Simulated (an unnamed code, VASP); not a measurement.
# One calculation of CuO, two programs

```
CELL_PARAMETERS angstrom
4.16094 0.00000 0.00000
0.00000 4.16094 0.00000
0.00000 0.00000 3.88764
ATOMIC_POSITIONS crystal
Cu 0.50000 0.00000 0.50000
Cu 0.00000 0.50000 0.50000
Cu 0.00000 0.00000 0.00000
O 0.00000 0.00000 0.50000
O 0.50000 0.00000 0.00000
O 0.00000 0.50000 0.00000
```

Alike in both runs: functional PBEsol; k mesh 7 × 7 × 7; occupations fermi-dirac, width 0.05 eV; no spin polarisation; Hubbard terms Cu d U = 4.5 eV.

|  | VASP | unnamed code |
| --- | --- | --- |
| version | VASP 6.6.1 | unnamed code |
| potentials or method | VASP PAW PBE potentials, release 64 (Cu_sv_GW, O) | unnamed-code PAW |
| plane-wave cutoff (eV) | 820 | 420 |
| valence electrons in the cell | 75 | 75 |
| task | single point | band structure |

```csv
,VASP,unnamed code,unnamed code less VASP
gap on the k mesh at the Fermi level (eV),none,none,-
pressure (GPa),-6.9,-3.0,+3.90
"traceless stress, the component that is largest in VASP (GPa)",-2.98,-0.18,+2.805
```

VASP's potentials were made for PBE, not for PBEsol. The programs project onto different local orbitals, so the same U acts differently, and such runs can settle in different states. A gap of «none» marks a metal or a gap that the smearing closes.

How long it took:

- unnamed code: 14 s of wall time on 2 threads of an Arm Neoverse V1, started by `dft run input.yaml --threads 2 --pin off --max-ram 5632MiB --backend cpu --events-out ev --progress --plain --runs-dir out`.

Each run was timed once on a shared host, so it is rough. A time includes anything else that the run computed. The unnamed code was a development build. These times show the scale of the cost.
